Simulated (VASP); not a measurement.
# TaAl5B (P-6m2) in VASP: notebook, part 2 of 2

VASP 6.6.1.

### 3 Relaxation of cell and atoms, PBE

This run uses another cell than the first one, of 16.05 Å³/atom.

The input, INCAR:

```
SYSTEM = TaAl5B
PREC     = Accurate       ! precision mode
ENCUT    = 500            ! plane-wave cutoff, eV
EDIFF    = 1E-7           ! SCF threshold, eV
ISMEAR   = 0              ! smearing method
SIGMA    = 0.2            ! smearing width, eV
LREAL    = .False.        ! projectors in reciprocal space
LASPH    = .True.         ! aspherical terms in the spheres
NELM     = 120            ! most SCF steps
ALGO     = Normal         ! electronic algorithm
ISIF     = 3              ! what is computed and relaxed
LWAVE    = .False.        ! write WAVECAR
LCHARG   = .False.        ! write CHGCAR
GGA      = PE             ! functional
IBRION   = 2              ! ionic algorithm
NSW      = 36             ! ionic steps
EDIFFG   = -0.08          ! ionic threshold
GGA_COMPAT= .False.      
NELMIN   = 4
```

The input, KPOINTS:

```
Automatic mesh
0
Gamma
  5 5 2
  0 0 0
```

The input, POSCAR:

```
TaAl5B
1.0
    3.7632245800      0.0000000000      0.0000000000
   -1.8816122900      3.2590480900      0.0000000000
    0.0000000000      0.0000000000      9.1624414200
Ta Al B
1 5 1
Direct
    0.0000000000      0.0000000000      0.0000000000
    0.0000000000      0.0000000000      0.1858353200
    0.0000000000      0.0000000000      0.8141646800
    0.0000000000      0.0000000000      0.4168569500
    0.0000000000      0.0000000000      0.5831430500
    0.3333333300      0.6666666700      0.5000000000
    0.6666666700      0.3333333300      0.5000000000
```

Potentials or basis: VASP PAW PBE potentials, release 64 (Ta_pv, Al, B).

The run is started by

```sh
$ cat potpaw_PBE.64/Ta_pv/POTCAR potpaw_PBE.64/Al/POTCAR potpaw_PBE.64/B/POTCAR > POTCAR
$ mpirun -np 1 vasp_std > vasp.out
```

OUTCAR:

```text
SYSTEM = TaAl5B
   PREC = Accurate
   ENCUT = 500
   EDIFF = 1E-7
   ISMEAR = 0
   LREAL = .False.
   LASPH = .True.
   NELM = 120
   ISIF = 3
   GGA = PE
   IBRION = 2
   NSW = 36
   EDIFFG = -0.08
   NELMIN = 4

 ion  position               nearest neighbor table
   1  0.000  0.000  0.000-   2 1.70   3 1.70
   2  0.000  0.000  0.186-   1 1.70   4 2.12
   3  0.000  0.000  0.814-   1 1.70   5 2.12
   4  0.000  0.000  0.417-   5 1.52   2 2.12   6 2.30   7 2.30   7 2.30   6 2.30   7 2.30   6 2.30

   5  0.000  0.000  0.583-   4 1.52   3 2.12   6 2.30   7 2.30   7 2.30   6 2.30   7 2.30   6 2.30

   6  0.333  0.667  0.500-   7 2.17   7 2.17   7 2.17   4 2.30   5 2.30   5 2.30   4 2.30   5 2.30
                             4 2.30
   7  0.667  0.333  0.500-   6 2.17   6 2.17   6 2.17   4 2.30   5 2.30   4 2.30   5 2.30   4 2.30
                             5 2.30

 -----------------------------------------------------------------------------
|                                                                             |
|           W    W    AA    RRRRR   N    N  II  N    N   GGGG   !!!           |
|           W    W   A  A   R    R  NN   N  II  NN   N  G    G  !!!           |
|           W    W  A    A  R    R  N N  N  II  N N  N  G       !!!           |
|           W WW W  AAAAAA  RRRRR   N  N N  II  N  N N  G  GGG   !            |
|           WW  WW  A    A  R   R   N   NN  II  N   NN  G    G                |
|           W    W  A    A  R    R  N    N  II  N    N   GGGG   !!!           |
|                                                                             |
|     The distance between some ions is very small. Please check the          |
|     nearest-neighbor list in the OUTCAR file.                               |
|     I HOPE YOU KNOW WHAT YOU ARE DOING!                                     |
|                                                                             |
 -----------------------------------------------------------------------------

  LATTYP: Found a hexagonal cell.
 ALAT       =     3.7632245800
 C/A-ratio  =     2.4347314983

  Lattice vectors:

 A1 = (   3.7632245800,   0.0000000000,   0.0000000000)
 A2 = (  -1.8816122900,   3.2590480900,   0.0000000000)
 A3 = (   0.0000000000,   0.0000000000,   9.1624414200)

Analysis of symmetry for initial positions (statically):
=====================================================================
 Subroutine PRICEL returns:
 Original cell was already a primitive cell.

[... 150 lines left out ...]
  energy-cutoff  :      500.00
  volume of cell :      112.37
 maximum number of plane-waves:      2872
 NGX is ok and might be reduce to    28

--------------------------------------- Ionic step        1  -------------------------------------------

 number of electron      29.0000003 magnetization

 Free energy of the ion-electron system (eV)
  ---------------------------------------------------
  ext. energy  EPLUGINS =         0.00000000
  ---------------------------------------------------
  free energy    TOTEN  =         0.84152088 eV

  energy without entropy =        0.97426695  energy(sigma->0) =        0.90789391

 E-fermi :   6.1700     XC(G=0): -10.0641

 val. band max:        6.1632296219   @ k =   0.4000  -0.0000   0.0000
 cond. band min:       6.1822628322   @ k =   0.4000   0.2000   0.5000
 fundamental gap:      0.0190332103
 Fermi energy:         6.1700271441
[... 248 lines left out ...]
--------------------------------------- Ionic step        2  -------------------------------------------

 number of electron      29.0000041 magnetization

------------------------ aborting loop EDIFF was not reached (unconverged)  ----------------------------

  FORCE on cell =-STRESS in cart. coord.  units (eV):
  Direction    XX          YY          ZZ          XY          YZ          ZX
  --------------------------------------------------------------------------------------
  -------------------------------------------------------------------------------------
  Total      660.3955223    660.3955239   -211.9775662      0.0000000      0.0000000      0.0000000
  in kB     3910.7007338   3910.7007433  -1255.2792922      0.0000000      0.0000000      0.0000000
  external PRESSURE =    2188.7073950 kB  Pullay stress =       0.0000000 kB
[... 488 lines left out ...]
      5      -3.7268      2.00000
      6      -1.2411      2.00000
[... 10 lines left out ...]
     17       3.6244      0.33046
     18       3.6611      0.21789

[... ionic steps 4 to 18 ...]

--------------------------------------- Ionic step       19  -------------------------------------------

 number of electron      29.0000015 magnetization

------------------------ aborting loop because EDIFF is reached ----------------------------------------
[... 77 lines left out ...]
--------------------------------------- Ionic step       21  -------------------------------------------

 number of electron      29.0000013 magnetization

 Free energy of the ion-electron system (eV)
  ---------------------------------------------------
  ext. energy  EPLUGINS =         0.00000000
  ---------------------------------------------------
  free energy    TOTEN  =       -31.33944593 eV

  energy without entropy =      -31.22415396  energy(sigma->0) =      -31.28179994

 E-fermi :   5.2537     XC(G=0):  -9.7020

 val. band max:        5.2287384816   @ k =   0.2000   0.2000   0.0000
 cond. band min:       5.2690907708   @ k =   0.2000  -0.0000   0.5000
 fundamental gap:      0.0403522892
 Fermi energy:         5.2537396814
[... 242 lines left out ...]
  FREE ENERGIE OF THE ION-ELECTRON SYSTEM (eV)
  ---------------------------------------------------
  free  energy   TOTEN  =       -31.3394459276 eV

  energy  without entropy=      -31.2241539591  energy(sigma->0) =      -31.28179994

 reached required accuracy - stopping structural energy minimisation
```

It took 11 min on 1 thread of Intel Xeon 8481C, shared host; peak memory 0.25 GiB.

Results:

```
Free energy                           : -31.3394 eV
Relaxed volume                        : 19.36 Å³/atom
Relaxed cell                          : a = 3.283 Å, b = 3.283 Å, c = 14.519 Å, α = 90.00°, β = 90.00°, γ = 120.00°
Space group after relaxing (to 0.1 Å) : P-6m2 (No. 187)
Pressure after relaxing               : 0.0 GPa
Largest force after relaxing          : 0.057 eV/Å
Band gap on the k mesh                : zero (an odd number of electrons rules out a gap without spin polarisation)
```

Forces in eV/Å, atoms in the order of the input:
```
Ta   0.000  0.000  0.000
Al   0.000  0.000 -0.057
Al   0.000  0.000  0.057
Al   0.000  0.000 -0.021
Al   0.000  0.000  0.021
Al   0.000  0.000  0.000
B    0.000  0.000  0.000
```

Stress tensor (GPa, compression positive):
```
 0.07  0.00  0.00
 0.00  0.07  0.00
 0.00  0.00 -0.04
```

Final structure:
```
Ta Al B
1.0
     3.28285    0.00000    0.00000
    -1.64142    2.84303    0.00000
     0.00000    0.00000   14.51874
Ta Al B
1 5 1
Direct
  0.00000 0.00000 0.00000
  0.00000 0.00000 0.36762
  0.00000 0.00000 0.63238
  0.00000 0.00000 0.18459
  0.00000 0.00000 0.81541
  0.33333 0.66667 0.50000
  0.66667 0.33333 0.50000
```

Levels at points of the mesh, in eV from the Fermi level:
| k point | band 10 | band 11 | band 12 | band 13 | band 14 | band 15 | band 16 | band 17 | band 18 |
| --- | --- | --- | --- | --- | --- | --- | --- | --- | --- |
| (0.00, 0.00, 0.00) | -2.90 | -0.98 | 0.04 | 0.04 | 0.70 | 0.70 | 1.84 | 2.22 | 2.22 |
| (0.00, 0.00, 0.50) | -2.53 | -0.30 | 0.04 | 0.04 | 0.66 | 0.70 | 0.70 | 2.22 | 2.22 |

Caveat: the k points lie up to 0.44 Å⁻¹ apart in the final cell, too coarse for converged energies and pressures of a metal; the volume moved by over 15 % at a fixed basis, so the end points are rough; the highest band is partly filled, so the run has too few bands; spin-orbit coupling is left out, which moves the levels of the heavy elements; the relaxation stopped at a loose force limit of 0.08 eV/Å, so its end isn't a converged minimum.

The gap in the log of VASP goes by the Fermi energy; the results here count the filled bands.